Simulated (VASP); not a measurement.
Set up this calculation in VASP 6.6.1, as the native input.

| Item | Value |
| --- | --- |
| Task | single point |
| Functional | LDA |
| Potentials or basis | VASP PAW LDA potentials, release 64 (Cu) |
| Cutoff | 520 eV |
| k mesh | 24 × 24 × 24 |
| Occupations | gaussian, width 0.15 eV |
| Spin | no spin polarisation |
| Dipole correction | no |
| Further INCAR settings | ALGO = Normal; EDIFF = 1e-07; NBANDS = 12 |

The structure of Cu lies in POSCAR:

```
Cu
1.0
   -1.4266284428      1.4266284428      1.2619955205
    1.4266284428     -1.4266284428      1.2619955205
    1.4266284428      1.4266284428     -1.2619955205
Cu
1
Direct
    0.0000000000      0.0000000000      0.0000000000
```

One way to write it, as run:

INCAR

```
SYSTEM = Cu
PREC = Accurate
ENCUT = 520
EDIFF = 1E-7
ISMEAR = 0
SIGMA = 0.15
LREAL = .False.
LASPH = .True.
NELM = 60
ALGO = Normal
ISIF = 2
LWAVE = .False.
LCHARG = .True.
LELF = .True.
LVHAR = .True.
NBANDS = 12
```

KPOINTS

```
regular mesh
0
Gamma
  24 24 24
  0 0 0
```

Potentials or basis: VASP PAW LDA potentials, release 64 (Cu).

Run with:

```console
$ cat potpaw_LDA.64/Cu/POTCAR > POTCAR
$ mpirun -np 1 vasp_std > vasp.out
```

It gave:

| Property | Result |
| --- | --- |
| Pressure | 14.8 GPa |
| Band gap on the k mesh | zero (an odd number of electrons rules out a gap without spin polarisation) |

Caveat: the cell stands under pressure.

Wall time 80 s on 1 thread of AMD EPYC 7R13 Processor (Zen 3), on a shared host, peak memory 0.19 GiB.
